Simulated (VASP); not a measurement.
Here is a VASP 6.6.1 calculation.

POSCAR

```
BN
1.0
    0.0000000000      1.7406211898      1.7406211898
    1.7406211898      0.0000000000      1.7406211898
    1.7406211898      1.7406211898      0.0000000000
B N
1 1
Direct
    0.0000000000      0.0000000000      0.0000000000
    0.2500000000      0.2500000000      0.2500000000
```

File INCAR.step1:

```
PREC = Accurate
ENCUT = 660
ISMEAR = 0
SIGMA = 0.02
LREAL = F
LASPH = T
NELM = 120
NBANDS = 11
GGA = PE
ALGO = Normal
EDIFF = 1E-5
LWAVE = T
LCHARG = F
GGA_COMPAT = F
```

INCAR.step2

```
PREC = Accurate
ENCUT = 660
EDIFF = 1E-6
ISMEAR = 0
SIGMA = 0.02
LREAL = F
LASPH = T
NELM = 120
ALGO = Normal
ISIF = 2
LWAVE = F
LCHARG = F
METAGGA = R2SCAN
LMIXTAU = T
NBANDS = 11
ISTART = 1
GGA_COMPAT = F
```

The input KPOINTS:

```
regular mesh
0
Gamma
  12 12 12
```

Potentials or basis: VASP PAW PBE potentials, release 64 (B, N).

Launch:

```console
$ cat potpaw_PBE.64/B/POTCAR potpaw_PBE.64/N/POTCAR > POTCAR
$ cp INCAR.step1 INCAR
$ mpirun -np 1 vasp_std > vasp.out
$ cp INCAR.step2 INCAR
$ mpirun -np 1 vasp_std > vasp.out
```

What does it give for the pressure?

53.5 GPa.

What does it give for the band gap on the k mesh?

5.11 eV (least direct gap 10.08 eV).

Caveat: the cell stands under pressure; the PAW data sets were made with another functional, which shifts forces and pressure a little. r2SCAN opens gaps a little over a GGA but as a rule still falls short of measured ones.

Timing: the r2SCAN single point behind this (2 atoms in its input) took 63 s of wall time on one MPI rank of Intel Xeon (Emerald Rapids). The host was shared, so the time is rough.
